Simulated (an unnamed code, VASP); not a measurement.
# Si3Cl in VASP and in the unnamed code

```
Si Cl
1.0
     4.12048    0.00000    0.00000
     0.00000    4.12048    0.00000
     0.00000    0.00000    4.12048
Si Cl
3 1
Direct
  0.00000 0.50000 0.50000
  0.50000 0.00000 0.50000
  0.50000 0.50000 0.00000
  0.00000 0.00000 0.00000
```

Alike in both runs: functional PBE; k mesh 12 × 12 × 12; occupations gaussian, width 0.1 eV; no spin polarisation.

The unnamed code relaxed the structure, and its values are those at the end. VASP's run is a single point on that final structure, the one shown.

|  | VASP | unnamed code |
| --- | --- | --- |
| version | VASP 6.6.1 | unnamed code |
| potentials or method | VASP PAW PBE potentials, release 64 (Si, Cl) | scalar-relativistic, plane waves, PAW |
| plane-wave cutoff (eV) | 500 | 420 |
| valence electrons in the cell | 19 | 19 |

|  | VASP | unnamed code | unnamed code less VASP |
| --- | --- | --- | --- |
| gap on the k mesh at the Fermi level (eV) | none | none | - |
| pressure (GPa) | 0.0 | 0.0 | -0.01 |

A gap of «none» marks a metal or a gap that the smearing closes. The functional is the same, so the differences come from potentials, cutoffs and numerics.

How long it took:

- unnamed code: 7.9 s of wall time on 1 thread of an Intel Xeon 6975P-C (Granite Rapids), started by `dft run input.yaml --threads 1 --pin off --max-ram 2560MiB --backend cpu --events-out ev --progress --plain --runs-dir out`.

Each time is that of a single run on a host shared with other jobs, which can slow it. The unnamed code's time covers its whole relaxation, of 3 steps. The unnamed code was a development build.
